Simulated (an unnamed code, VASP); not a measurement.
# Two plane-wave programs on NaSrYWO6

```
Na Sr Y W O
1.0
     0.00000    4.14643    4.14643
     4.14643    0.00000    4.14643
     4.14643    4.14643    0.00000
Na Sr Y W O
1 1 1 1 6
Direct
  0.25000 0.25000 0.25000
  0.75000 0.75000 0.75000
  0.50000 0.50000 0.50000
  0.00000 0.00000 0.00000
  0.76742 0.23258 0.23258
  0.23258 0.76742 0.76742
  0.76742 0.76742 0.23258
  0.23258 0.23258 0.76742
  0.23258 0.76742 0.23258
  0.76742 0.23258 0.76742
```

Alike in both runs: functional PBE; k mesh 6 × 6 × 6; occupations gaussian, width 0.02 eV; no spin polarisation.

The unnamed code relaxed the structure, and its values are those at the end. VASP's run is a single point on that final structure, the one shown.

|  | VASP | unnamed code |
| --- | --- | --- |
| version | VASP 6.6.1 | unnamed code |
| potentials or method | VASP PAW PBE potentials, release 64 (Na_sv, Sr_sv, Y_sv, W_sv, O) | scalar-relativistic, plane waves, PAW |
| plane-wave cutoff (eV) | 1130 | 420 |
| valence electrons in the cell | 80 | 80 |

VASP gave:

- gap on the k mesh at the Fermi level (eV): 2.52
- least direct gap on the mesh (eV): 2.54
- pressure (GPa): 0.6
- rms of the force components (eV/Å): 0.071

**Question.** What did the unnamed code give for the same quantities?

**Answer.** gap on the k mesh at the Fermi level (eV): 2.53; least direct gap on the mesh (eV): 2.55; pressure (GPa): 0.0; rms of the force components (eV/Å): 0.000.

Neither program's run includes spin-orbit coupling.

Run times:

- unnamed code: 49 s of wall time on 2 threads of an Arm Neoverse V1, started by `dft run input.yaml --threads 2 --pin off --max-ram 5120MiB --backend cpu --events-out ev --progress --plain --runs-dir out`.

Each run was timed once on a host shared with other jobs, which can slow it. The unnamed code's time covers its whole relaxation, of 6 steps. The unnamed code was a development build.
